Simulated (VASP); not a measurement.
Write the native input for VASP 6.6.1 that does the following.

```
Task                   : single point
Functional             : PBE
Dispersion             : D3(BJ)
Potentials or basis    : VASP PAW PBE potentials, release 64 (Ga_d, Sb, H)
Cutoff                 : 400 eV
k mesh                 : 6 × 6 × 1
Occupations            : gaussian, width 0.05 eV
Spin                   : no spin polarisation
Dipole correction      : yes
Further INCAR settings : ALGO = Normal; EDIFF = 1e-06; NBANDS = 18; NELMDL = -8
```

The structure of GaSbH2 lies in POSCAR:

```
GaSbH2
1.0
    4.3491655207      0.0000000000      0.0000000000
   -2.1745827604      3.7664878262      0.0000000000
    0.0000000000      0.0000000000     18.7051453226
Ga Sb H
1 1 2
Direct
    0.3333333333      0.6666666667      0.2515428371
    0.6666666667      0.3333333333      0.2138449037
    0.2372236527      0.6186127723      0.3269231656
   -0.2372236527      0.3813872277      0.3269231656
```

One way to write it, as run:

INCAR

```
SYSTEM = GaSbH2
ALGO = Normal
DIPOL = 0.5 0.5 0.280
EDIFF = 1E-6
ENCUT = 400
GGA = PE
GGA_COMPAT = .FALSE.
IDIPOL = 3
ISIF = 2
ISMEAR = 0
IVDW = 12
LASPH = .TRUE.
LCHARG = .FALSE.
LDIPOL = .TRUE.
LREAL = .FALSE.
LWAVE = .FALSE.
NBANDS = 18
NELM = 120
NELMDL = -8
PREC = Accurate
SIGMA = 0.05
```

KPOINTS

```
k-points
0
G
  6 6 1
  0 0 0
```

Potentials or basis: VASP PAW PBE potentials, release 64 (Ga_d, Sb, H).

The run is started by

```sh
$ cat potpaw_PBE.64/Ga_d/POTCAR potpaw_PBE.64/Sb/POTCAR potpaw_PBE.64/H/POTCAR > POTCAR
$ mpirun -np 1 vasp_std > vasp.out
```

It gave:

```yaml
Largest_force: 2.343 eV/Å
Band_gap_on_the_k_mesh: 0.71 eV, indirect (least direct gap 0.79 eV)
Dispersion_energy_per_atom: -0.101 eV
```

Caveat: spin-orbit coupling is left out, which moves the levels of the heavy elements.

Run time: 63 s on 1 thread of AMD EPYC 7R13 Processor (Zen 3), on a shared host, peak memory 0.29 GiB.
